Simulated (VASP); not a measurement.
## AlNi: single point with PBE

AlNi:

```xyz
2
Lattice="2.8810 -0.0288 -0.0288 -0.0288 2.8810 -0.0288 -0.0288 -0.0288 2.8810" Properties=species:S:1:pos:R:3 pbc="T T T"
Al    0.0000    0.0000    0.0000
Ni    1.4117    1.4117    1.4117
```

This cell differs from its parent crystal: equal xy, yz and zx shear strains of -2 %.

* Program: VASP 6.6.1
* Task: single point
* Functional: PBE
* Potentials or basis: VASP PAW PBE potentials, release 64 (Al, Ni)
* Cutoff: 520 eV
* k mesh: 13 × 13 × 13
* Occupations: fermi-dirac, width 0.05 eV
* Spin: collinear spin, ferromagnetic start
* Starting moments: [0.0, 1.5] μB

```
Pressure                                              : 2.2 GPa
Net moment                                            : 0.00 μB per cell
Valence electrons inside the program's atomic spheres : Al 0.80; Ni 9.47
```

Stress tensor (GPa, compression positive):
```
2.20 2.64 2.64
2.64 2.20 2.64
2.64 2.64 2.20
```

Levels at points of the mesh, in eV from the Fermi level:
Spin up:
```
           k point  band 3  band 4  band 5  band 6  band 7  band 8  band 9  band 10
(0.00, 0.00, 0.00)   -3.22   -1.59   -1.51   -1.51    5.38    5.59    5.59     8.14
```
Spin down:
| k point | band 4 | band 5 | band 6 | band 7 | band 8 | band 9 |
| --- | --- | --- | --- | --- | --- | --- |
| (0.00, 0.00, 0.00) | -1.59 | -1.51 | -1.51 | 5.38 | 5.59 | 5.59 |

Wall time 54 s on 1 thread of Intel(R) Xeon(R) 6975P-C (Granite Rapids), with other jobs on the host, peak memory 0.26 GiB.

Caveat: the cell differs from its parent crystal (equal xy, yz and zx shear strains of -2 %); the moments typed at the start vanished in this run.
